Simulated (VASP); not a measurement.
# NbIn2Se3 (P-3m1) in VASP: single point with PBE

Aim: the single point of NbIn2Se3 with PBE.

Everything below comes from runs of VASP 6.6.1. Logs are shortened: lines on timing, memory, paths and dates and some standing lists are left out, and cuts for length are marked.

**1. The cell of the first run**

Symmetry: P-3m1, No. 164, trigonal system. The conventional cell has a = 3.815 Å, b = 3.815 Å, c = 11.631 Å, α = 90.00°, β = 90.00°, γ = 120.00°. Nb (site symmetry -3m) has 6 Se at 2.69 Å within 3.5 Å. In (site symmetry 3m) has 6 Se at 2.89 to 3.26 Å and 6 In at 3.81 Å within 3.9 Å. Se (site symmetry 3m) has 3 Nb at 2.69 Å and 3 In at 3.26 Å within 3.5 Å. Within 3.9 Å of Se (site symmetry -3m) lie 6 In at 2.89 Å and 6 Se at 3.81 Å.

**2. Single point, PBE**

INCAR reads:

```
PREC = Accurate
ENCUT = 500
EDIFF = 1E-6
ISMEAR = 0
SIGMA = 0.15
LREAL = False
LASPH = True
NELM = 120
ALGO = Normal
ISIF = 2
LWAVE = False
LCHARG = False
GGA = PE
NBANDS = 38
GGA_COMPAT = False
```

KPOINTS reads:

```
regular mesh
0
Gamma
  4 4 1
```

POSCAR reads:

```
NbIn2Se3
1.0
    3.8145367289      0.0000000000      0.0000000000
   -1.9072683644      3.3034857109      0.0000000000
    0.0000000000      0.0000000000     11.6314467578
Nb In Se
1 2 3
Direct
    0.0000000000      0.0000000000      0.0000000000
    0.3333333333      0.6666666667      0.6610671408
    0.6666666667      0.3333333333      0.3389328592
    0.3333333333      0.6666666667      0.1321487169
    0.6666666667      0.3333333333      0.8678512831
    0.0000000000      0.0000000000      0.5000000000
```

Potentials or basis: VASP PAW PBE potentials, release 64 (Nb_sv, In_d, Se).

The run is started by

```sh
$ cat potpaw_PBE.64/Nb_sv/POTCAR potpaw_PBE.64/In_d/POTCAR potpaw_PBE.64/Se/POTCAR > POTCAR
$ mpirun -np 1 vasp_std > vasp.out
```

OUTCAR:

```text
PREC = Accurate
   ENCUT = 500
   EDIFF = 1E-6
   ISMEAR = 0
   LREAL = False
   LASPH = True
   NELM = 120
   ISIF = 2
   GGA = PE

 ion  position               nearest neighbor table
   1  0.000  0.000  0.000-   4 2.69   5 2.69   4 2.69   5 2.69   5 2.69   4 2.69
   2  0.333  0.667  0.661-   6 2.89   6 2.89   6 2.89   5 3.26   5 3.26   5 3.26
   3  0.667  0.333  0.339-   6 2.89   6 2.89   6 2.89   4 3.26   4 3.26   4 3.26
   4  0.333  0.667  0.132-   1 2.69   1 2.69   1 2.69   3 3.26   3 3.26   3 3.26
   5  0.667  0.333  0.868-   1 2.69   1 2.69   1 2.69   2 3.26   2 3.26   2 3.26
   6  0.000  0.000  0.500-   2 2.89   3 2.89   2 2.89   3 2.89   3 2.89   2 2.89

  LATTYP: Found a hexagonal cell.
 ALAT       =     3.8145367289
 C/A-ratio  =     3.0492423024

  Lattice vectors:

 A1 = (   3.8145367289,   0.0000000000,   0.0000000000)
 A2 = (  -1.9072683644,   3.3034857109,   0.0000000000)
 A3 = (   0.0000000000,   0.0000000000,  11.6314467578)

Analysis of symmetry for initial positions (statically):
=====================================================================
 Subroutine PRICEL returns:
 Original cell was already a primitive cell.

 Routine SETGRP: Setting up the symmetry group for a
 hexagonal supercell.

 Subroutine GETGRP returns: Found 12 space group operations
 (whereof 12 operations were pure point group operations)
 out of a pool of 24 trial point group operations.

The static configuration has the point symmetry D_3d.

Analysis of symmetry for dynamics (positions and initial velocities):
=====================================================================
 Subroutine PRICEL returns:
 Original cell was already a primitive cell.

 Routine SETGRP: Setting up the symmetry group for a
 hexagonal supercell.

 Subroutine GETGRP returns: Found 12 space group operations
 (whereof 12 operations were pure point group operations)
 out of a pool of 24 trial point group operations.

The dynamic configuration has the point symmetry D_3d.

 Subroutine INISYM returns: Found 12 space group operations
 (whereof 12 operations are pure point group operations),
 and found     1 'primitive' translations

----------------------------------------------------------------------------------------

                                     Primitive cell

  volume of cell :     146.5710

  direct lattice vectors                    reciprocal lattice vectors
     3.814536729  0.000000000  0.000000000     0.262155032  0.151355279  0.000000000
    -1.907268364  3.303485711  0.000000000     0.000000000  0.302710557  0.000000000
     0.000000000  0.000000000 11.631446758     0.000000000  0.000000000  0.085973828

  length of vectors
     3.814536729  3.814536729 11.631446758     0.302710557  0.302710557  0.085973828

  position of ions in fractional coordinates (direct lattice)
     0.000000000  0.000000000  0.000000000
     0.333333333  0.666666667  0.661067141
     0.666666667  0.333333333  0.338932859
     0.333333333  0.666666667  0.132148717
     0.666666667  0.333333333  0.867851283
     0.000000000  0.000000000  0.500000000

  ion indices of the primitive-cell ions
   primitive index   ion index
                 1           1
                 2           2
                 3           3
                 4           4
                 5           5
                 6           6

----------------------------------------------------------------------------------------

 KPOINTS: regular mesh

Automatic generation of k-mesh.
 Grid dimensions read from file:
 generate k-points for:    4    4    1

 Generating k-lattice:

  Cartesian coordinates                     Fractional coordinates (reciprocal lattice)
     0.065538758  0.037838820  0.000000000     0.250000000 -0.000000000  0.000000000
     0.000000000  0.075677639  0.000000000     0.000000000  0.250000000  0.000000000
     0.000000000  0.000000000  0.085973828     0.000000000  0.000000000  1.000000000

  Length of vectors
     0.075677639  0.075677639  0.085973828

  Shift w.r.t. Gamma in fractional coordinates (k-lattice)
     0.000000000  0.000000000  0.000000000

 Subroutine IBZKPT returns following result:
 ===========================================

 Found      4 irreducible k-points:

 Following reciprocal coordinates:
            Coordinates               Weight
  0.000000  0.000000  0.000000      1.000000
  0.250000  0.000000  0.000000      6.000000
  0.500000  0.000000  0.000000      3.000000
  0.250000  0.250000  0.000000      6.000000
   k-points           NKPTS =      4   k-points in BZ     NKDIM =      4   number of bands    NBANDS=     38
   number of dos      NEDOS =    301   number of ions     NIONS =      6
   total plane-waves  NPLWV =  70560
   dimension x,y,z NGX =    28 NGY =   28 NGZ =   90
   dimension x,y,z NGXF=    56 NGYF=   56 NGZF=  180
   ions per type =               1   2   3
   NGX,Y,Z   is equivalent  to a cutoff of  12.20, 12.20, 12.86 a.u.
   NGXF,Y,Z  is equivalent  to a cutoff of  24.41, 24.41, 25.73 a.u.
 SYSTEM =  unknown system
   PREC   = accura    normal or accurate (medium, high low for compatibility)
   ISTART =      0    job   : 0-new  1-cont  2-samecut
   ICHARG =      2    charge: 1-file 2-atom 10-const
   ISPIN  =      1    spin polarized calculation?
   LNONCOLLINEAR =      F non collinear calculations
   LSORBIT =      F    spin-orbit coupling
   LASPH  =      T    aspherical Exc in radial PAW
   ENCUT  =  500.0 eV  36.75 Ry    6.06 a.u.   6.95  6.95 21.21*2*pi/ulx,y,z
   NELM   =    120;   NELMIN=  2; NELMDL= -5     # of ELM steps
   EDIFF  = 0.1E-05   stopping-criterion for ELM
   LREAL  =      F    real-space projection
   EDIFFG = 0.1E-04   stopping-criterion for IOM
   NSW    =      0    number of steps for IOM
   IBRION =     -1    ionic relax: 0-MD 1-quasi-New 2-CG
   NFREE  =      0    steps in history (QN), initial steepest desc. (CG)
   ISIF   =      2    stress and relaxation
   ISYM   =      2    0-nonsym 1-usesym 2-fastsym
   POTIM  = 0.5000    time-step for ionic-motion
   TEBEG  =    0.0;   TEEND  =   0.0 temperature during run
   PSTRESS=    0.0 pullay stress
   NELECT =      57.0000    total number of electrons
   NUPDOWN=      -1.0000    fix difference up-down
   EMIN   =  10.00;   EMAX   =-10.00  energy-range for DOS
   EFERMI =   0.00;   METHOD = LEGACY
   ISMEAR =     0;   SIGMA  =   0.15  broadening in eV -4-tet -1-fermi 0-gaus
   EFERMI_NEDOS =   21; number of points for ismear=-14 and -15
   IALGO  =     38    algorithm
   IMIX   =      4    mixing-type and parameters
     AMIX     =   0.40;   BMIX     =  1.00
     AMIX_MAG =   1.60;   BMIX_MAG =  1.00
  volume/ion in A,a.u.               =      24.43       164.85
  Fermi-wavevector in a.u.,A,eV,Ry     =   1.194952  2.258132 19.427899  1.427910
  Thomas-Fermi vector in A             =   2.330929
   LORBIT       =      0    0 simple, 1 ext, 2 COOP (PROOUT), +10 PAW based schemes
   GGA     = PE    functional components
   LHFCALC =     F    Hartree Fock is set to
   AEXX    =    0.0000 exact exchange contribution
   IVDW    =     0    specifies the selected vdW correction
   LEPSILON=     F    determine dielectric tensor
   LRPA    =     F    only Hartree local field effects (RPA)
 non-spin polarized calculation
 Gauss-broadening in eV      SIGMA  =   0.15
  energy-cutoff  :      500.00
  volume of cell :      146.57
 maximum number of plane-waves:      3737
 NGX is ok and might be reduce to    28

 number of electron      56.9999988 magnetization

 Free energy of the ion-electron system (eV)
  ---------------------------------------------------
  ext. energy  EPLUGINS =         0.00000000
  ---------------------------------------------------
  free energy    TOTEN  =       -28.56775249 eV

  energy without entropy =      -28.50649376  energy(sigma->0) =      -28.53712313

 E-fermi :   6.2482     XC(G=0): -10.0088

 val. band max:        6.1748803645   @ k =   0.2500   0.0000   0.0000
 cond. band min:       6.2812041020   @ k =   0.2500   0.2500   0.0000
 fundamental gap:      0.1063237376
 Fermi energy:         6.2482232876

 k-point     1 :       0.0000    0.0000    0.0000
  band No.  band energies     occupation
      1     -49.6035      2.00000
      2     -25.6636      2.00000
      3     -25.6636      2.00000
      4     -25.5518      2.00000
      5      -8.3839      2.00000
      6      -8.3839      2.00000
[... 30 lines left out ...]
     37      11.2885      0.00000
     38      11.6977      0.00000

 k-point     2 :       0.2500    0.0000    0.0000
  band No.  band energies     occupation
      1     -49.6006      2.00000
      2     -25.7120      2.00000
      3     -25.6745      2.00000
      4     -25.5413      2.00000
      5      -8.5496      2.00000
      6      -8.4022      2.00000
[... 30 lines left out ...]
     37      10.8106      0.00000
     38      11.3492      0.00000

 k-point     3 :       0.5000    0.0000    0.0000
  band No.  band energies     occupation
      1     -49.5977      2.00000
      2     -25.7599      2.00000
      3     -25.6854      2.00000
      4     -25.5308      2.00000
      5      -8.6620      2.00000
      6      -8.4379      2.00000
[... 30 lines left out ...]
     37      10.5616      0.00000
     38      11.0611      0.00000

 k-point     4 :       0.2500    0.2500    0.0000
  band No.  band energies     occupation
      1     -49.5977      2.00000
      2     -25.7414      2.00000
      3     -25.7042      2.00000
      4     -25.5309      2.00000
      5      -8.6273      2.00000
      6      -8.4036      2.00000
[... 30 lines left out ...]
     37      10.5890      0.00000
     38      11.3863      0.00000

------------------------ aborting loop because EDIFF is reached ----------------------------------------

  FORCE on cell =-STRESS in cart. coord.  units (eV):
  Direction    XX          YY          ZZ          XY          YZ          ZX
  --------------------------------------------------------------------------------------
  -------------------------------------------------------------------------------------
  Total        0.0539531      0.0539531      0.0538872      0.0000000      0.0000000      0.0000000
  in kB        0.5897648      0.5897648      0.5890447      0.0000000      0.0000000      0.0000000
  external PRESSURE =       0.5895248 kB  Pullay stress =       0.0000000 kB

 VOLUME and BASIS-vectors are now :
 -----------------------------------------------------------------------------
  energy-cutoff  :      500.00
  volume of cell :      146.57
      direct lattice vectors                 reciprocal lattice vectors
     3.814536729  0.000000000  0.000000000     0.262155032  0.151355279  0.000000000
    -1.907268364  3.303485711  0.000000000     0.000000000  0.302710557  0.000000000
     0.000000000  0.000000000 11.631446758     0.000000000  0.000000000  0.085973828

 POSITION                                       TOTAL-FORCE (eV/Angst)
 -----------------------------------------------------------------------------------
      0.00000      0.00000      0.00000        -0.000000      0.000000      0.000000
     -0.00000      2.20232      7.68917         0.000000     -0.000000      0.008853
      1.90727      1.10116      3.94228        -0.000000      0.000000     -0.008853
     -0.00000      2.20232      1.53708        -0.000000      0.000000      0.009848
      1.90727      1.10116     10.09437         0.000000      0.000000     -0.009848
      0.00000      0.00000      5.81572        -0.000000      0.000000      0.000000
 -----------------------------------------------------------------------------------
    total drift:                                0.000000      0.000000     -0.000000

  FREE ENERGIE OF THE ION-ELECTRON SYSTEM (eV)
  ---------------------------------------------------
  free  energy   TOTEN  =       -28.5677524902 eV

  energy  without entropy=      -28.5064937643  energy(sigma->0) =      -28.53712313
```

It took 54 s on 1 thread of Intel Xeon (Emerald Rapids), shared host; peak memory 0.25 GiB.

What came out:

```yaml
Free_energy: -28.5678 eV
Pressure: 0.1 GPa
Largest_force: 0.010 eV/Å
Band_gap_on_the_k_mesh: zero (an odd number of electrons rules out a gap without spin polarisation)
```

Forces on the atoms (eV/Å):
```
Nb   0.000  0.000  0.000
In   0.000  0.000  0.009
In   0.000  0.000 -0.009
Se   0.000  0.000  0.010
Se   0.000  0.000 -0.010
Se   0.000  0.000  0.000
```

Levels at points of the mesh, in eV from the Fermi level:
```tsv
k point	band 24	band 25	band 26	band 27	band 28	band 29	band 30	band 31	band 32	band 33
(0.00, 0.00, 0.00)	-1.26	-1.26	-1.12	-1.12	-0.29	-0.29	0.48	1.33	2.28	2.75
(0.50, 0.00, 0.00)	-3.34	-3.26	-2.52	-2.08	-0.76	0.17	0.24	0.82	1.19	2.34
```

Caveat: the k points lie up to 0.54 Å⁻¹ apart, too coarse for converged energies and pressures of a metal; spin-orbit coupling is left out, which moves the levels of the heavy elements; an odd number of electrons without spin polarisation forces a metal; a magnetic or distorted state may lie lower.

The gap in the log of VASP goes by the Fermi energy; the results here count the filled bands.